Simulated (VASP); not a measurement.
# Al3Cu (P1) in VASP: further runs, part 2 of 2

VASP 6.6.1. Earlier steps stand in the parts before.

**3. Single point, r2SCAN**

POSCAR reads:

```
Al3Cu
1.0
    2.7556511709      0.0068593713      0.0121407218
    0.0068593713      2.8282971855      0.0047033599
    0.0328311123      0.0127188925      7.5882174053
Al Cu
3 1
Direct
   -0.0228853893     -0.0222252180      0.4968470408
    0.4830251217      0.4898903899      0.2382610015
    0.4760903076      0.5384974517      0.7670720734
    0.0095014776      0.0128975920      0.0065834851
```

INCAR.step1 reads:

```
SYSTEM = Al3Cu
PREC = Accurate ; ENCUT = 520
ISMEAR = 0 ; SIGMA = 0.1
LREAL = .False. ; LASPH = .True.
NELM = 80 ; NBANDS = 18
GGA = PE ; ALGO = Normal
EDIFF = 1E-4 ; LWAVE = .True.
LCHARG = .False.
```

INCAR.step2 reads:

```
SYSTEM = Al3Cu
PREC = Accurate ; ENCUT = 520
EDIFF = 1E-7 ; ISMEAR = 0
SIGMA = 0.1 ; LREAL = .False.
LASPH = .True. ; NELM = 80
ALGO = Normal ; ISIF = 2
LWAVE = .False. ; LCHARG = .False.
METAGGA = R2SCAN ; LMIXTAU = .True.
NBANDS = 18 ; ISTART = 1
```

KPOINTS reads:

```
regular mesh
0
Gamma
  2 2 1
  0 0 0
```

Potentials or basis: VASP PAW PBE potentials, release 64 (Al, Cu).

Command:

```
$ cat potpaw_PBE.64/Al/POTCAR potpaw_PBE.64/Cu/POTCAR > POTCAR
$ cp INCAR.step1 INCAR
$ mpirun -np 1 vasp_std > vasp.out
$ cp INCAR.step2 INCAR
$ mpirun -np 1 vasp_std > vasp.out
```

OUTCAR:

```text
SYSTEM = Al3Cu
   PREC = Accurate
   ENCUT = 520
   EDIFF = 1E-7
   ISMEAR = 0
   LREAL = .False.
   LASPH = .True.
   NELM = 80
   ISIF = 2
   METAGGA = R2SCAN
   ISTART = 1

 ion  position               nearest neighbor table
   1  0.977  0.978  0.497-   3 2.76   2 2.77   3 2.77   2 2.77   2 2.79   2 2.80   3 2.93   3 2.95

   2  0.483  0.490  0.238-   4 2.59   4 2.64   4 2.64   4 2.71   1 2.77   1 2.77   1 2.79   1 2.80

   3  0.476  0.538  0.767-   4 2.59   4 2.67   4 2.71   1 2.76   1 2.77   4 2.77   1 2.93   1 2.95

   4  0.010  0.013  0.007-   2 2.59   3 2.59   2 2.64   2 2.64   3 2.67   2 2.71   3 2.71   3 2.77

  LATTYP: Found a triclinic cell.
 ALAT       =     2.7556864524
 B/A-ratio  =     2.7536874092
 C/A-ratio  =     1.0263538552
 COS(alpha) =     0.0033495449
 COS(beta)  =     0.0049217093
 COS(gamma) =     0.0087363115

  Lattice vectors:

 A1 = (  -2.7556511709,  -0.0068593713,  -0.0121407218)
 A2 = (  -0.0328311123,  -0.0127188925,  -7.5882174053)
 A3 = (  -0.0068593713,  -2.8282971855,  -0.0047033599)

Analysis of symmetry for initial positions (statically):
=====================================================================
 Subroutine PRICEL returns:
 Original cell was already a primitive cell.

 Routine SETGRP: Setting up the symmetry group for a
 triclinic supercell.

 Subroutine GETGRP returns: Found  1 space group operations
 (whereof  1 operations were pure point group operations)
 out of a pool of  2 trial point group operations.

The static configuration has the point symmetry C_1 .

Analysis of symmetry for dynamics (positions and initial velocities):
=====================================================================
 Subroutine PRICEL returns:
 Original cell was already a primitive cell.

 Routine SETGRP: Setting up the symmetry group for a
 triclinic supercell.

 Subroutine GETGRP returns: Found  1 space group operations
 (whereof  1 operations were pure point group operations)
 out of a pool of  2 trial point group operations.

The dynamic configuration has the point symmetry C_1 .

 Subroutine INISYM returns: Found  1 space group operations
 (whereof  1 operations are pure point group operations),
 and found     1 'primitive' translations

----------------------------------------------------------------------------------------

                                     Primitive cell

  volume of cell :      59.1394

  direct lattice vectors                    reciprocal lattice vectors
     2.755651171  0.006859371  0.012140722     0.362899729 -0.000877520 -0.001568648
     0.006859371  2.828297185  0.004703360    -0.000877520  0.353572741 -0.000588840
     0.032831112  0.012718893  7.588217405    -0.000580075 -0.000217749  0.131786131

  length of vectors
     2.755686452  2.828309414  7.588299088     0.362904180  0.353574320  0.131787588

  position of ions in fractional coordinates (direct lattice)
     0.977114611  0.977774782  0.496847041
     0.483025122  0.489890390  0.238261001
     0.476090308  0.538497452  0.767072073
     0.009501478  0.012897592  0.006583485

  ion indices of the primitive-cell ions
   primitive index   ion index
                 1           1
                 2           2
                 3           3
                 4           4

----------------------------------------------------------------------------------------

 KPOINTS: regular mesh

Automatic generation of k-mesh.
 Grid dimensions read from file:
 generate k-points for:    2    2    1

 Generating k-lattice:

  Cartesian coordinates                     Fractional coordinates (reciprocal lattice)
     0.181449865 -0.000438760 -0.000784324     0.500000000 -0.000000000  0.000000000
    -0.000438760  0.176786371 -0.000294420    -0.000000000  0.500000000  0.000000000
    -0.000580075 -0.000217749  0.131786131     0.000000000  0.000000000  1.000000000

  Length of vectors
     0.181452090  0.176787160  0.131787588

  Shift w.r.t. Gamma in fractional coordinates (k-lattice)
     0.000000000  0.000000000  0.000000000

 Subroutine IBZKPT returns following result:
 ===========================================

 Found      4 irreducible k-points:

 Following reciprocal coordinates:
            Coordinates               Weight
  0.000000  0.000000  0.000000      1.000000
  0.500000  0.000000 -0.000000      1.000000
  0.000000  0.500000  0.000000      1.000000
  0.500000  0.500000  0.000000      1.000000
   k-points           NKPTS =      4   k-points in BZ     NKDIM =      4   number of bands    NBANDS=     18
   number of dos      NEDOS =    301   number of ions     NIONS =      4
   total plane-waves  NPLWV =  26880
   dimension x,y,z NGX =    20 NGY =   24 NGZ =   56
   dimension x,y,z NGXF=    40 NGYF=   48 NGZF=  112
   ions per type =               3   1
   NGX,Y,Z   is equivalent  to a cutoff of  12.07, 14.11, 12.27 a.u.
   NGXF,Y,Z  is equivalent  to a cutoff of  24.13, 28.21, 24.54 a.u.
 SYSTEM =  Al3Cu
   PREC   = accura    normal or accurate (medium, high low for compatibility)
   ISTART =      1    job   : 0-new  1-cont  2-samecut
   ICHARG =      0    charge: 1-file 2-atom 10-const
   ISPIN  =      1    spin polarized calculation?
   LNONCOLLINEAR =      F non collinear calculations
   LSORBIT =      F    spin-orbit coupling
   LASPH  =      T    aspherical Exc in radial PAW
   ENCUT  =  520.0 eV  38.22 Ry    6.18 a.u.   5.12  5.26 14.11*2*pi/ulx,y,z
   NELM   =     80;   NELMIN=  2; NELMDL=  0     # of ELM steps
   EDIFF  = 0.1E-06   stopping-criterion for ELM
   LREAL  =      F    real-space projection
   EDIFFG = 0.1E-05   stopping-criterion for IOM
   NSW    =      0    number of steps for IOM
   IBRION =     -1    ionic relax: 0-MD 1-quasi-New 2-CG
   NFREE  =      0    steps in history (QN), initial steepest desc. (CG)
   ISIF   =      2    stress and relaxation
   ISYM   =      2    0-nonsym 1-usesym 2-fastsym
   POTIM  = 0.5000    time-step for ionic-motion
   TEBEG  =    0.0;   TEEND  =   0.0 temperature during run
   PSTRESS=    0.0 pullay stress
   NELECT =      20.0000    total number of electrons
   NUPDOWN=      -1.0000    fix difference up-down
   EMIN   =  10.00;   EMAX   =-10.00  energy-range for DOS
   EFERMI =   0.00;   METHOD = LEGACY
   ISMEAR =     0;   SIGMA  =   0.10  broadening in eV -4-tet -1-fermi 0-gaus
   EFERMI_NEDOS =   21; number of points for ismear=-14 and -15
   IALGO  =     38    algorithm
   IMIX   =      4    mixing-type and parameters
     AMIX     =   0.40;   BMIX     =  1.00
     AMIX_MAG =   1.60;   BMIX_MAG =  1.00
  volume/ion in A,a.u.               =      14.78        99.77
  Fermi-wavevector in a.u.,A,eV,Ry     =   1.140580  2.155384 17.700136  1.300923
  Thomas-Fermi vector in A             =   2.277282
   LORBIT       =      0    0 simple, 1 ext, 2 COOP (PROOUT), +10 PAW based schemes
   METAGGA = R2SCAN    functional components
   LHFCALC =     F    Hartree Fock is set to
   AEXX    =    0.0000 exact exchange contribution
   IVDW    =     0    specifies the selected vdW correction
   LEPSILON=     F    determine dielectric tensor
   LRPA    =     F    only Hartree local field effects (RPA)
 non-spin polarized calculation
 Gauss-broadening in eV      SIGMA  =   0.10
  energy-cutoff  :      520.00
  volume of cell :       59.14
 maximum number of plane-waves:      1616
   NGX = 11   NGY = 11   NGZ = 29

 number of electron      20.0000011 magnetization

 Free energy of the ion-electron system (eV)
  ---------------------------------------------------
  ext. energy  EPLUGINS =         0.00000000
  ---------------------------------------------------
  free energy    TOTEN  =       -31.58532253 eV

  energy without entropy =      -31.58532201  energy(sigma->0) =      -31.58532227

 E-fermi :   8.1882     XC(G=0): -11.6277

 val. band max:        7.8582667155   @ k =   0.5000   0.5000   0.0000
 cond. band min:       8.5182173541   @ k =   0.5000   0.5000   0.0000
 fundamental gap:      0.6599506386
 Fermi energy:         8.1882416969

 k-point     1 :       0.0000    0.0000    0.0000
  band No.  band energies     occupation
      1      -3.4900      2.00000
      2      -1.0400      2.00000
      3      -0.3929      2.00000
      4       3.8906      2.00000
      5       3.9231      2.00000
      6       4.7185      2.00000
[... 61 lines left out ...]
      5       5.5302      2.00000
      6       5.5422      2.00000
[... 10 lines left out ...]
     17      12.2483      0.00000
     18      15.6487      0.00000

------------------------ aborting loop because EDIFF is reached ----------------------------------------

  FORCE on cell =-STRESS in cart. coord.  units (eV):
  Direction    XX          YY          ZZ          XY          YZ          ZX
  --------------------------------------------------------------------------------------
  -------------------------------------------------------------------------------------
  Total        6.2034323      2.6551820     -7.1108575     -0.2227324      0.3288866     -0.4288624
  in kB      168.0605090     71.9329599   -192.6440514     -6.0341622      8.9100440    -11.6185399
  external PRESSURE =      15.7831391 kB  Pullay stress =       0.0000000 kB

 VOLUME and BASIS-vectors are now :
 -----------------------------------------------------------------------------
  energy-cutoff  :      520.00
  volume of cell :       59.14
      direct lattice vectors                 reciprocal lattice vectors
     2.755651171  0.006859371  0.012140722     0.362899729 -0.000877520 -0.001568648
     0.006859371  2.828297185  0.004703360    -0.000877520  0.353572741 -0.000588840
     0.032831112  0.012718893  7.588217405    -0.000580075 -0.000217749  0.131786131

 POSITION                                       TOTAL-FORCE (eV/Angst)
 -----------------------------------------------------------------------------------
      2.71561      2.77846      3.78665        -0.152263     -0.085328      0.119150
      1.34223      1.39190      1.81614         0.149840     -0.064177      0.155999
      1.34082      1.53605      5.82902         0.192496     -0.048696     -0.125583
      0.02649      0.03663      0.05013        -0.190074      0.198201     -0.149567
 -----------------------------------------------------------------------------------
    total drift:                                0.003278      0.000631      0.004268

  FREE ENERGIE OF THE ION-ELECTRON SYSTEM (eV)
  ---------------------------------------------------
  free  energy   TOTEN  =       -31.5853225329 eV

  energy  without entropy=      -31.5853220061  energy(sigma->0) =      -31.58532227
```

Run time: 85 s. Hardware: 1 thread of Intel Xeon 8259CL, shared host; peak memory 0.17 GiB.

What came out:

- Free energy: -31.5853 eV
- Pressure: 1.6 GPa
- Largest force: 0.313 eV/Å
- Band gap on the k mesh: zero (bands 10 and 11 overlap by 2.66 eV)

Forces in eV/Å, atoms in the order of the input:
```
Al  -0.152 -0.085  0.119
Al   0.150 -0.064  0.156
Al   0.192 -0.049 -0.126
Cu  -0.190  0.198 -0.150
```

Stress tensor (GPa, compression positive):
```
 16.81  -0.60  -1.16
 -0.60   7.19   0.89
 -1.16   0.89 -19.26
```

Caveat: the k points lie up to 1.14 Å⁻¹ apart, too coarse for converged energies and pressures of a metal; the PAW data sets were made with another functional, which shifts forces and pressure a little.

**4. Single point, r2SCAN**

POSCAR is that of step 3.

INCAR.step1 reads:

```
ALGO = Normal ; EDIFF = 1E-4
ENCUT = 520 ; GGA = PE
ISMEAR = 0 ; LASPH = T
LCHARG = F ; LREAL = F
LWAVE = T ; NBANDS = 18
NELM = 100 ; PREC = Accurate
SIGMA = 0.1
```

INCAR.step2 reads:

```
ALGO = Normal ; EDIFF = 1E-7
ENCUT = 520 ; ISIF = 2
ISMEAR = 0 ; ISTART = 1
LASPH = T ; LCHARG = T
LELF = T ; LMIXTAU = T
LREAL = F ; LVHAR = T
LWAVE = F ; METAGGA = R2SCAN
NBANDS = 18 ; NELM = 100
PREC = Accurate ; SIGMA = 0.1
```

KPOINTS reads:

```
k-points
0
Gamma
  4 4 2
```

Command:

```
$ cat potpaw_PBE.64/Al/POTCAR potpaw_PBE.64/Cu/POTCAR > POTCAR
$ cp INCAR.step1 INCAR
$ mpirun -np 1 vasp_std > vasp.out
$ cp INCAR.step2 INCAR
$ mpirun -np 1 vasp_std > vasp.out
```

Run time: 2.3 min. Hardware: 1 thread of Intel Xeon 8259CL, shared host; peak memory 0.18 GiB.

The run converged. Its results:

| Quantity | Value |
| --- | --- |
| Free energy | -30.9543 eV |
| Pressure | -1.3 GPa |
| Largest force | 0.334 eV/Å |
| Band gap on the k mesh | zero (bands 10 and 11 overlap by 6.49 eV) |

Forces on the atoms (eV/Å):
```
Al  -0.022  0.194  0.063
Al   0.093  0.068  0.230
Al   0.115 -0.275 -0.151
Cu  -0.186  0.012 -0.142
```

Stress tensor (GPa, compression positive):
```
 1.70 -0.21 -0.50
-0.21  1.84  0.10
-0.50  0.10 -7.54
```

Levels at points of the mesh, in eV from the Fermi level:
| k point | band 8 | band 9 | band 10 | band 11 | band 12 | band 13 |
| --- | --- | --- | --- | --- | --- | --- |
| (0.00, 0.00, 0.00) | -3.56 | -2.14 | 0.51 | 6.17 | 6.24 | 7.28 |
| (0.50, 0.00, 0.00) | -3.96 | -3.86 | -2.64 | -1.93 | 2.72 | 3.77 |
| (0.00, 0.50, 0.00) | -3.96 | -3.80 | -2.85 | -2.20 | 2.52 | 3.52 |
| (0.50, 0.50, 0.00) | -0.93 | -0.69 | -0.03 | 0.10 | 0.13 | 0.19 |
| (0.00, 0.00, 0.50) | -3.89 | -3.56 | 4.28 | 5.74 | 6.20 | 6.70 |
| (0.50, 0.00, 0.50) | -3.86 | -2.97 | -1.11 | -0.91 | 0.02 | 0.74 |
| (0.00, 0.50, 0.50) | -3.81 | -3.09 | -1.42 | -1.12 | -0.24 | 0.46 |
| (0.50, 0.50, 0.50) | -2.09 | -1.95 | -0.92 | -0.82 | 0.35 | 1.58 |

Caveat: the k points lie up to 0.57 Å⁻¹ apart, too coarse for converged energies and pressures of a metal; the PAW data sets were made with another functional, which shifts forces and pressure a little.

**5. Single point, r2SCAN**

POSCAR is that of step 4.

INCAR.step1 reads:

```
SYSTEM = Al3Cu
PREC = Accurate ; ENCUT = 520
ISMEAR = 0 ; SIGMA = 0.1
LREAL = .False. ; LASPH = .True.
NELM = 60 ; NBANDS = 18
GGA = PE ; ALGO = Normal
EDIFF = 1E-4 ; LWAVE = .True.
LCHARG = .False.
```

INCAR.step2 reads:

```
SYSTEM = Al3Cu
PREC = Accurate ; ENCUT = 520
EDIFF = 1E-6 ; ISMEAR = 0
SIGMA = 0.1 ; LREAL = .False.
LASPH = .True. ; NELM = 60
ALGO = Normal ; ISIF = 2
LWAVE = .False. ; LCHARG = .False.
METAGGA = R2SCAN ; LMIXTAU = .True.
NBANDS = 18 ; ISTART = 1
```

KPOINTS reads:

```
Automatic mesh
0
Gamma
  6 6 2
  0 0 0
```

Command:

```
$ cat potpaw_PBE.64/Al/POTCAR potpaw_PBE.64/Cu/POTCAR > POTCAR
$ cp INCAR.step1 INCAR
$ mpirun -np 1 vasp_std > vasp.out
$ cp INCAR.step2 INCAR
$ mpirun -np 1 vasp_std > vasp.out
```

It took 3 min on 1 thread of Intel Xeon 8259CL, shared host; peak memory 0.19 GiB.

Results (log left out):

* Free energy: -31.3725 eV
* Pressure: -1.9 GPa
* Largest force: 0.725 eV/Å
* Band gap on the k mesh: zero (bands 10 and 11 overlap by 6.32 eV)

Forces on the atoms (eV/Å):
```
Al  -0.018  0.185  0.271
Al   0.085  0.070 -0.717
Al   0.139 -0.286  0.591
Cu  -0.205  0.031 -0.146
```

Stress tensor (GPa, compression positive):
```
-0.04 -0.52 -0.42
-0.52 -3.82  0.05
-0.42  0.05 -1.86
```

Levels at points of the mesh, in eV from the Fermi level:
```csv
k point,band 8,band 9,band 10,band 11,band 12,band 13
"(0.00, 0.00, 0.00)",-3.14,-1.91,0.73,6.24,6.35,7.40
"(0.50, 0.00, 0.00)",-3.63,-3.44,-2.41,-1.58,2.93,4.05
"(0.00, 0.50, 0.00)",-3.53,-3.39,-2.61,-1.84,2.74,3.79
"(0.50, 0.50, 0.00)",-0.92,-0.57,0.18,0.32,0.36,0.41
"(0.00, 0.00, 0.50)",-3.48,-3.14,4.48,5.97,6.25,6.71
"(0.50, 0.00, 0.50)",-3.45,-2.61,-0.92,-0.71,0.26,1.04
"(0.00, 0.50, 0.50)",-3.39,-2.72,-1.22,-0.91,0.01,0.74
"(0.50, 0.50, 0.50)",-1.78,-1.59,-0.92,-0.74,0.63,1.89
```

Caveat: the k points lie up to 0.41 Å⁻¹ apart, too coarse for converged energies and pressures of a metal; the PAW data sets were made with another functional, which shifts forces and pressure a little.

**6. The runs side by side**

```tsv
k mesh	gap on the mesh (eV)	pressure (GPa)	largest force (eV/Å)
1 × 1 × 1	-	-16.9	7.22
2 × 2 × 1	none	1.6	0.31
4 × 4 × 2	none	-1.3	0.33
6 × 6 × 2	none	-1.9	0.73
```

Alike in all rows: task single point; level r2SCAN; potentials or basis VASP PAW PBE potentials, release 64 (Al, Cu); no spin polarisation; cell as given; cutoff (eV) 520; smearing gaussian 0.1 eV.

Caveats: all runs use coarse meshes; the PAW data sets were made with another functional, which shifts forces and pressure a little.

Absolute energies hang on the potentials; compare differences alone.
